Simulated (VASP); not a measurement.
The system is Cd.

```xyz
2
Lattice="3.1300 0.0000 0.0000 -1.5650 2.7107 0.0000 0.0000 0.0000 5.1113" Properties=species:S:1:pos:R:3 pbc="T T T"
Cd    0.0000    1.8071    1.2778
Cd    1.5650    0.9036    3.8335
```

- Program: VASP 6.6.1
- Task: relaxation of cell and atoms
- Functional: PBEsol
- Potentials or basis: VASP PAW PBE potentials, release 64 (Cd)
- Cutoff: 500 eV
- k mesh: 8 × 8 × 5
- Occupations: fermi-dirac, width 0.05 eV
- Spin: no spin polarisation

At the start: pressure -2.4 GPa; volume 21.68 Å³/atom.

How do energy, volume and symmetry change on relaxing?

Over 5 steps the energy falls by 7.3 meV/atom and the volume is 20.76 Å³/atom (-4.2 %); space group P6_3/mmc (No. 194, to 0.1 Å) before and after.

The path:
| step | energy change (eV) | largest force (eV/Å) | pressure (GPa) | volume (Å³) |
| --- | --- | --- | --- | --- |
| 1 | 0.0000 | 0.0000 | -2.40 | 43.37 |
| 2 | -0.0145 | 0.0000 | 0.20 | 41.36 |
| 3 | -0.0146 | 0.0000 | 0.01 | 41.50 |
| 4 | -0.0146 | 0.0000 | -0.03 | 41.54 |
| 5 | -0.0147 | 0.0000 | -0.03 | 41.53 |

Final structure:
```
Cd
1.0
     3.08308    0.00000    0.00000
    -1.54154    2.67003    0.00000
     0.00000    0.00000    5.04477
Cd
2
Direct
  0.33333 0.66667 0.25000
  0.66667 0.33333 0.75000
```

Caveat: the PAW data sets were made with another functional, which shifts forces and pressure a little.

Timing: the PBEsol cell relaxation behind this (2 atoms in its input) needed 83 s on one MPI rank of Intel Xeon 8259CL. Command: `mpirun -np 1 vasp_std > vasp.out`. The host was shared, so the time is rough.
